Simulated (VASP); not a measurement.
# Al3Si8N3 in VASP: a series of runs

The runs below take Al3Si8N3 through single point, relaxation of cell and atoms, with PBE.

All numbers are computed with VASP 6.6.1; they aren't measurements. Logs are shortened: lines on timing, memory, paths and dates and some standing lists are left out, and cuts for length are marked.

## 1. The cell of the first run

The cell holds a disordered packing, 14 atoms: a = 5.835 Å, b = 5.635 Å, c = 6.463 Å, α = 94.79°, β = 98.92°, γ = 87.65°.

## 2. Single point, PBE

File INCAR:

```
PREC     = Accurate       # precision mode
ENCUT    = 520            # plane-wave cutoff, eV
EDIFF    = 1E-6           # SCF threshold, eV
ISMEAR   = 0              # smearing method
SIGMA    = 0.1            # smearing width, eV
LREAL    = False          # projectors in reciprocal space
LASPH    = True           # aspherical terms in the spheres
NELM     = 100            # most SCF steps
ALGO     = Normal         # electronic algorithm
ISIF     = 2              # what is computed and relaxed
LWAVE    = False          # write WAVECAR
LCHARG   = False          # write CHGCAR
GGA      = PE             # functional
ISYM     = 0            
NBANDS   = 41             # bands
```

File KPOINTS:

```
Automatic mesh
0
Gamma
  2 2 2
  0.5 0.5 0.5
```

File POSCAR:

```
Al3Si8N3
1.0
    5.8157959103      0.1155810310     -0.4582720433
    0.1015608892      5.6290733569     -0.2287743732
   -0.4926499007     -0.2700890517      6.4388993764
Al N Si
3 3 8
Direct
    0.4205169381      0.6210816704      0.9150894634
    0.3209054379      0.8715812444      0.3440476418
    0.9376378743      0.7031136981      0.8877666889
    0.7469995100      0.5365918539      0.0375927085
    0.3170124471      0.3668794655      0.0572667817
    0.2138146239      0.8500868578      0.0487201691
    0.0984858490      0.1163040365      0.5818034715
    0.7530434798      0.6308655876      0.3152875688
    0.6038743756      0.9635528253      0.7256366118
    0.1407744773      0.1355813154      0.9532692450
    0.7178352328      0.0655873604      0.3659419305
    0.1205447672      0.5473828466      0.5505039936
    0.7664183951      0.2099740597      0.0235296425
    0.4088125851      0.3815005067      0.3310858173
```

Potentials or basis: VASP PAW PBE potentials, release 64 (Al, N, Si).

The run is started by

```sh
> cat potpaw_PBE.64/Al/POTCAR potpaw_PBE.64/N/POTCAR potpaw_PBE.64/Si/POTCAR > POTCAR
> mpirun -np 1 vasp_std > vasp.out
```

OUTCAR:

```text
PREC = Accurate
   ENCUT = 520
   EDIFF = 1E-6
   ISMEAR = 0
   LREAL = False
   LASPH = True
   NELM = 100
   ISIF = 2
   GGA = PE
   ISYM = 0

 ion  position               nearest neighbor table
   1  0.421  0.621  0.915-   5 1.93   6 1.97   4 2.00   9 2.71  12 2.72   3 2.82   8 2.98  13 3.06
                             3 3.11  14 3.12   2 3.13
   2  0.321  0.872  0.344-   6 1.91   7 2.46  11 2.58  12 2.75   9 2.77  14 2.78   8 2.84  14 2.95
                            10 3.06   1 3.13
   3  0.938  0.703  0.888-   4 1.90   6 1.95   9 2.54  12 2.64  10 2.73   1 2.82  13 3.09   1 3.11
                             8 3.18  13 3.22
   4  0.747  0.537  0.038-   8 1.82  13 1.83   3 1.90   1 2.00
   5  0.317  0.367  0.057-  10 1.72  14 1.76   1 1.93
   6  0.214  0.850  0.049-  10 1.78   2 1.91   3 1.95   1 1.97
   7  0.098  0.116  0.582-  10 2.37  11 2.45   2 2.46  12 2.46   9 3.06  14 3.11
   8  0.753  0.631  0.315-   4 1.82  11 2.45  12 2.48  14 2.52   2 2.84  13 2.91   1 2.98   3 3.18

   9  0.604  0.964  0.726-  13 2.37   3 2.54  11 2.63   1 2.71   2 2.77   7 3.06
  10  0.141  0.136  0.953-   5 1.72   6 1.78  13 2.31   7 2.37   3 2.73  14 2.96   2 3.06
  11  0.718  0.066  0.366-   7 2.45   8 2.45  14 2.48  13 2.48   2 2.58   9 2.63
  12  0.121  0.547  0.551-   7 2.46  14 2.47   8 2.48   3 2.64   1 2.72   2 2.75
  13  0.766  0.210  0.024-   4 1.83  10 2.31   9 2.37  11 2.48   8 2.91   1 3.06   3 3.09   3 3.22

  14  0.409  0.382  0.331-   5 1.76  12 2.47  11 2.48   8 2.52   2 2.78   2 2.95  10 2.96   7 3.11
                             1 3.12

IMPORTANT INFORMATION: All symmetrisations will be switched off!
NOSYMM: (Re-)initialisation of all symmetry stuff for point group C_1.

----------------------------------------------------------------------------------------

                                     Primitive cell

  volume of cell :     209.1135

  direct lattice vectors                    reciprocal lattice vectors
     5.815795910  0.115581031 -0.458272043     0.173031591 -0.002588234  0.013130341
     0.101560889  5.629073357 -0.228774373    -0.002967002  0.177996882  0.007239330
    -0.492649901 -0.270089052  6.438899376     0.012209659  0.006140026  0.156497777

  length of vectors
     5.834968236  5.634635675  6.463364232     0.173548369  0.178168743  0.157093380

  position of ions in fractional coordinates (direct lattice)
     0.420516938  0.621081670  0.915089463
     0.320905438  0.871581244  0.344047642
     0.937637874  0.703113698  0.887766689
     0.746999510  0.536591854  0.037592709
     0.317012447  0.366879465  0.057266782
     0.213814624  0.850086858  0.048720169
     0.098485849  0.116304036  0.581803472
     0.753043480  0.630865588  0.315287569
     0.603874376  0.963552825  0.725636612
     0.140774477  0.135581315  0.953269245
     0.717835233  0.065587360  0.365941930
     0.120544767  0.547382847  0.550503994
     0.766418395  0.209974060  0.023529643
     0.408812585  0.381500507  0.331085817

  ion indices of the primitive-cell ions
   primitive index   ion index
                 1           1
                 2           2
                 3           3
                 4           4
                 5           5
                 6           6
                 7           7
                 8           8
                 9           9
                10          10
                11          11
                12          12
                13          13
                14          14

----------------------------------------------------------------------------------------

 KPOINTS: Automatic mesh

Automatic generation of k-mesh.
 Grid dimensions read from file:
 generate k-points for:    2    2    2

 Generating k-lattice:

  Cartesian coordinates                     Fractional coordinates (reciprocal lattice)
     0.086515795 -0.001294117  0.006565170     0.500000000  0.000000000 -0.000000000
    -0.001483501  0.088998441  0.003619665    -0.000000000  0.500000000 -0.000000000
     0.006104830  0.003070013  0.078248889    -0.000000000  0.000000000  0.500000000

  Length of vectors
     0.086774184  0.089084371  0.078546690

  Shift w.r.t. Gamma in fractional coordinates (k-lattice)
     0.500000000  0.500000000  0.500000000

 Subroutine IBZKPT returns following result:
 ===========================================

 Found      4 irreducible k-points:

 Following reciprocal coordinates:
            Coordinates               Weight
  0.250000  0.250000  0.250000      2.000000
 -0.250000  0.250000  0.250000      2.000000
  0.250000 -0.250000  0.250000      2.000000
 -0.250000 -0.250000  0.250000      2.000000
   k-points           NKPTS =      4   k-points in BZ     NKDIM =      4   number of bands    NBANDS=     41
   number of dos      NEDOS =    301   number of ions     NIONS =     14
   total plane-waves  NPLWV =  96768
   dimension x,y,z NGX =    48 NGY =   42 NGZ =   48
   dimension x,y,z NGXF=    96 NGYF=   84 NGZF=   96
   ions per type =               3   3   8
   NGX,Y,Z   is equivalent  to a cutoff of  13.68, 12.39, 12.35 a.u.
   NGXF,Y,Z  is equivalent  to a cutoff of  27.35, 24.78, 24.69 a.u.
 SYSTEM =  unknown system
   PREC   = accura    normal or accurate (medium, high low for compatibility)
   ISTART =      0    job   : 0-new  1-cont  2-samecut
   ICHARG =      2    charge: 1-file 2-atom 10-const
   ISPIN  =      1    spin polarized calculation?
   LNONCOLLINEAR =      F non collinear calculations
   LSORBIT =      F    spin-orbit coupling
   LASPH  =      T    aspherical Exc in radial PAW
   ENCUT  =  520.0 eV  38.22 Ry    6.18 a.u.  10.85 10.48 12.02*2*pi/ulx,y,z
   NELM   =    100;   NELMIN=  2; NELMDL= -5     # of ELM steps
   EDIFF  = 0.1E-05   stopping-criterion for ELM
   LREAL  =      F    real-space projection
   EDIFFG = 0.1E-04   stopping-criterion for IOM
   NSW    =      0    number of steps for IOM
   IBRION =     -1    ionic relax: 0-MD 1-quasi-New 2-CG
   NFREE  =      0    steps in history (QN), initial steepest desc. (CG)
   ISIF   =      2    stress and relaxation
   ISYM   =      0    0-nonsym 1-usesym 2-fastsym
   POTIM  = 0.5000    time-step for ionic-motion
   TEBEG  =    0.0;   TEEND  =   0.0 temperature during run
   PSTRESS=    0.0 pullay stress
   NELECT =      56.0000    total number of electrons
   NUPDOWN=      -1.0000    fix difference up-down
   EMIN   =  10.00;   EMAX   =-10.00  energy-range for DOS
   EFERMI =   0.00;   METHOD = LEGACY
   ISMEAR =     0;   SIGMA  =   0.10  broadening in eV -4-tet -1-fermi 0-gaus
   EFERMI_NEDOS =   21; number of points for ismear=-14 and -15
   IALGO  =     38    algorithm
   IMIX   =      4    mixing-type and parameters
     AMIX     =   0.40;   BMIX     =  1.00
     AMIX_MAG =   1.60;   BMIX_MAG =  1.00
  volume/ion in A,a.u.               =      14.94       100.80
  Fermi-wavevector in a.u.,A,eV,Ry     =   1.055221  1.994079 15.149972  1.113492
  Thomas-Fermi vector in A             =   2.190411
   LORBIT       =      0    0 simple, 1 ext, 2 COOP (PROOUT), +10 PAW based schemes
   GGA     = PE    functional components
   LHFCALC =     F    Hartree Fock is set to
   AEXX    =    0.0000 exact exchange contribution
   IVDW    =     0    specifies the selected vdW correction
   LEPSILON=     F    determine dielectric tensor
   LRPA    =     F    only Hartree local field effects (RPA)
 non-spin polarized calculation
 Gauss-broadening in eV      SIGMA  =   0.10
  energy-cutoff  :      520.00
  volume of cell :      209.11
 maximum number of plane-waves:      5644
 NGX is ok and might be reduce to    48

 number of electron      56.0000003 magnetization

 Free energy of the ion-electron system (eV)
  ---------------------------------------------------
  ext. energy  EPLUGINS =         0.00000000
  ---------------------------------------------------
  free energy    TOTEN  =       -81.63646939 eV

  energy without entropy =      -81.63623162  energy(sigma->0) =      -81.63635050

 E-fermi :   7.5246     XC(G=0): -10.2840

 val. band max:        7.2903615768   @ k =   0.2500   0.2500   0.2500
 cond. band min:       7.7440170038   @ k =  -0.2500  -0.2500   0.2500
 fundamental gap:      0.4536554270
 Fermi energy:         7.5245829086

 k-point     1 :       0.2500    0.2500    0.2500
  band No.  band energies     occupation
      1      -9.4970      2.00000
      2      -8.8907      2.00000
      3      -8.1084      2.00000
      4      -3.8406      2.00000
      5      -2.5460      2.00000
      6      -1.6915      2.00000
[... 32 lines left out ...]
     39      11.5180      0.00000
     40      11.8360      0.00000

 k-point     2 :      -0.2500    0.2500    0.2500
  band No.  band energies     occupation
      1      -9.5177      2.00000
      2      -8.8195      2.00000
      3      -8.1777      2.00000
      4      -3.6077      2.00000
      5      -2.6875      2.00000
      6      -2.0465      2.00000
[... 32 lines left out ...]
     39      11.6983      0.00000
     40      11.9972      0.00000

 k-point     3 :       0.2500   -0.2500    0.2500
  band No.  band energies     occupation
      1      -9.5157      2.00000
      2      -8.8226      2.00000
      3      -8.1753      2.00000
      4      -3.7278      2.00000
      5      -2.4941      2.00000
      6      -1.8083      2.00000
[... 32 lines left out ...]
     39      11.8772      0.00000
     40      12.1962      0.00000

 k-point     4 :      -0.2500   -0.2500    0.2500
  band No.  band energies     occupation
      1      -9.5024      2.00000
      2      -8.8892      2.00000
      3      -8.1065      2.00000
      4      -3.5529      2.00000
      5      -2.8735      2.00000
      6      -1.7969      2.00000
[... 32 lines left out ...]
     39      11.6216      0.00000
     40      12.1104      0.00000
 [bands above 40 left out]

------------------------ aborting loop because EDIFF is reached ----------------------------------------

  FORCE on cell =-STRESS in cart. coord.  units (eV):
  Direction    XX          YY          ZZ          XY          YZ          ZX
  --------------------------------------------------------------------------------------
  -------------------------------------------------------------------------------------
  Total       -0.0476534     -0.1793661     -0.1178686      0.0590931     -0.0659852     -0.0973377
  in kB       -0.3651087     -1.3742601     -0.9030811      0.4527570     -0.5055623     -0.7457780
  external PRESSURE =      -0.8808166 kB  Pullay stress =       0.0000000 kB

 VOLUME and BASIS-vectors are now :
 -----------------------------------------------------------------------------
  energy-cutoff  :      520.00
  volume of cell :      209.11
      direct lattice vectors                 reciprocal lattice vectors
     5.815795910  0.115581031 -0.458272043     0.173031591 -0.002588234  0.013130341
     0.101560889  5.629073357 -0.228774373    -0.002967002  0.177996882  0.007239330
    -0.492649901 -0.270089052  6.438899376     0.012209659  0.006140026  0.156497777

 POSITION                                       TOTAL-FORCE (eV/Angst)
 -----------------------------------------------------------------------------------
      2.05790      3.29756      5.55737        -0.006385     -0.006690      0.008547
      1.78534      4.85036      1.86883        -0.004022     -0.014157     -0.020948
      5.08716      3.82648      5.12569        -0.012563      0.011729      0.018807
      4.38037      3.09670     -0.22303         0.003435     -0.005804     -0.012511
      1.85273      2.08636      0.13952        -0.006692     -0.023279      0.025456
      1.30584      4.79676      0.02124         0.005501     -0.006091      0.007492
      0.29796      0.50893      3.67443        -0.003707     -0.001666      0.011301
      4.28829      3.55307      1.54068         0.003768      0.004570      0.000678
      3.25238      5.29772      4.17513        -0.008306      0.003743      0.002171
      0.36286      0.52200      6.04247         0.007600      0.016496     -0.015328
      4.00116      0.35333      2.01229         0.007612      0.006260     -0.004310
      0.48545      2.94651      3.36417         0.002120      0.001757     -0.012651
      4.46707      1.26419     -0.24776         0.003563      0.006241     -0.000604
      2.25321      2.10532      1.85720         0.008075      0.006890     -0.008102
 -----------------------------------------------------------------------------------
    total drift:                                0.000219      0.000220     -0.000420

  FREE ENERGIE OF THE ION-ELECTRON SYSTEM (eV)
  ---------------------------------------------------
  free  energy   TOTEN  =       -81.6364693858 eV

  energy  without entropy=      -81.6362316170  energy(sigma->0) =      -81.63635050
```

It took 27 s on 1 thread of Intel Xeon 8481C, shared host; peak memory 0.29 GiB.

What came out:

| Property | Result |
| --- | --- |
| Free energy | -81.6365 eV |
| Pressure | -0.1 GPa |
| Largest force | 0.035 eV/Å |
| Band gap on the k mesh | 0.45 eV (least direct gap 0.71 eV) |

Forces on the atoms (eV/Å):
```
Al  -0.006 -0.007  0.009
Al  -0.004 -0.014 -0.021
Al  -0.013  0.012  0.019
N    0.003 -0.006 -0.013
N   -0.007 -0.023  0.025
N    0.006 -0.006  0.007
Si  -0.004 -0.002  0.011
Si   0.004  0.005  0.001
Si  -0.008  0.004  0.002
Si   0.008  0.016 -0.015
Si   0.008  0.006 -0.004
Si   0.002  0.002 -0.013
Si   0.004  0.006 -0.001
Si   0.008  0.007 -0.008
```

Stress tensor (GPa, compression positive):
```
-0.04  0.05 -0.07
 0.05 -0.14 -0.05
-0.07 -0.05 -0.09
```

Levels at points of the mesh, in eV from the valence-band top:
| k point | band 26 | band 27 | band 28 | band 29 | band 30 | band 31 |
| --- | --- | --- | --- | --- | --- | --- |
| (0.25, 0.25, 0.25) | -0.99 | -0.50 | 0.00 | 0.99 | 1.62 | 1.90 |

Caveat: the k points lie up to 0.56 Å⁻¹ apart.

## 3. Relaxation of cell and atoms, PBE

This run uses another cell than the first one, of 15.98 Å³/atom.

File INCAR:

```
  ALGO = Normal
  EDIFF = 1E-6
  EDIFFG = -0.04
  ENCUT = 600
  GGA = PE
  IBRION = 2
  ISIF = 3
  ISMEAR = 0
  ISYM = 0
  LASPH = T
  LCHARG = F
  LREAL = F
  LWAVE = F
  NELM = 100
  NSW = 90
  PREC = Accurate
  SIGMA = 0.1
```

KPOINTS is that of step 2.

File POSCAR:

```
Al3Si8N3
1.0
    5.7732050000     -0.0648510000     -0.2515370000
   -0.0648510000      5.9471390000      0.0684970000
   -0.2515370000      0.0684970000      6.5273540000
Al N Si
3 3 8
Direct
    0.4480106643      0.6369753985      0.9388646966
    0.2774733767      0.8873983816      0.3360737843
    0.9534404065      0.7301328450      0.8881910457
    0.7600321178      0.5328116609      0.0522292034
    0.3283896441      0.3534118307      0.0406756917
    0.2140667191      0.8568677279      0.0402657014
    0.0652678018      0.1223248252      0.5934201152
    0.7824138370      0.6343218578      0.3170323037
    0.6069314991      0.9712586173      0.7392715356
    0.1461718024      0.1468113256      0.9477902562
    0.6948498380      0.0230185965      0.3490619205
    0.1284945834      0.5389581916      0.5383369767
    0.7551704499      0.2134518680      0.0276418633
    0.4059632533      0.3523402018      0.3286866401
```

Potentials or basis: VASP PAW PBE potentials, release 64 (Al, N, Si).

The run is started by

```sh
> cat potpaw_PBE.64/Al/POTCAR potpaw_PBE.64/N/POTCAR potpaw_PBE.64/Si/POTCAR > POTCAR
> mpirun -np 1 vasp_std > vasp.out
```

Wall time 11 min (1 thread of Intel Xeon 8481C, shared host); peak memory 0.37 GiB.

It converged, with:

```
Free energy                           : -81.6480 eV
Relaxed volume                        : 14.93 Å³/atom
Relaxed cell                          : a = 5.834 Å, b = 5.636 Å, c = 6.462 Å, α = 95.02°, β = 98.99°, γ = 87.58°
Space group after relaxing (to 0.1 Å) : P1 (No. 1)
Energy gained by relaxing             : 96.9 meV/atom
Ionic steps                           : 26
Pressure after relaxing               : 0.0 GPa
Largest force after relaxing          : 0.037 eV/Å
Band gap on the k mesh                : 0.47 eV (least direct gap 0.73 eV)
```

Forces on the atoms (eV/Å):
```
Al   0.006  0.004 -0.018
Al  -0.019 -0.005 -0.009
Al  -0.008  0.006  0.019
N   -0.025  0.004  0.027
N   -0.001 -0.004  0.001
N   -0.006  0.014 -0.014
Si   0.019  0.003 -0.002
Si  -0.010 -0.020 -0.003
Si  -0.001  0.000 -0.007
Si  -0.001 -0.007  0.004
Si   0.017  0.008  0.006
Si   0.005  0.019 -0.012
Si   0.020 -0.004  0.008
Si   0.004 -0.017 -0.002
```

Stress tensor (GPa, compression positive):
```
 0.07  0.01  0.00
 0.01 -0.05  0.04
 0.00  0.04 -0.01
```

The path:
```csv
step,energy change (eV),largest force (eV/Å),pressure (GPa),volume (Å³)
1,0.0000,1.9999,-4.63,223.68
2,-0.6341,1.3417,2.33,208.97
3,-0.6369,1.2160,1.80,209.82
4,-0.9736,0.7373,1.90,208.12
5,-0.9751,0.8902,1.95,207.98
6,-1.0915,0.7129,-1.65,212.78
7,-1.0974,0.5210,-1.04,211.89
8,-1.1677,0.3561,-0.27,210.56
9,-1.1736,0.4603,0.07,210.05
10,-1.2308,0.3746,0.20,209.30
11,-1.2438,0.3863,0.36,208.71
12,-1.2928,0.3211,0.00,209.28
13,-1.3039,0.4874,-0.23,209.70
14,-1.3367,0.4593,-0.11,209.24
15,-1.3368,0.4857,-0.10,209.21
16,-1.3372,0.7373,0.38,208.54
17,-1.3468,0.2048,0.13,208.87
18,-1.3525,0.1243,0.03,209.12
19,-1.3526,0.1164,0.04,209.09
20,-1.3544,0.0598,-0.07,209.28
21,-1.3545,0.0582,-0.09,209.32
22,-1.3553,0.0763,0.02,209.07
23,-1.3553,0.0875,0.03,209.05
24,-1.3559,0.0423,0.05,208.95
25,-1.3560,0.0555,0.07,208.89
26,-1.3565,0.0371,0.00,208.96
```

Final structure:
```
Al N Si
1.0
     5.81432    0.12033   -0.46194
     0.10379    5.63015   -0.23793
    -0.49552   -0.28512    6.43623
Al N Si
3 3 8
Direct
  0.42022 0.62019 0.91552
  0.32104 0.87220 0.34485
  0.93748 0.70353 0.88710
  0.74766 0.53642 0.03645
  0.31774 0.36655 0.05786
  0.21413 0.84993 0.04924
  0.09532 0.11439 0.58232
  0.75461 0.63235 0.31456
  0.60324 0.96264 0.72548
  0.14119 0.13540 0.95393
  0.71641 0.06689 0.36481
  0.12089 0.54456 0.55075
  0.76633 0.21001 0.02296
  0.41041 0.38504 0.33173
```

Levels at points of the mesh, in eV from the valence-band top:
```csv
k point,band 26,band 27,band 28,band 29,band 30,band 31
"(0.25, 0.25, 0.25)",-0.98,-0.48,0.00,1.00,1.64,1.92
```
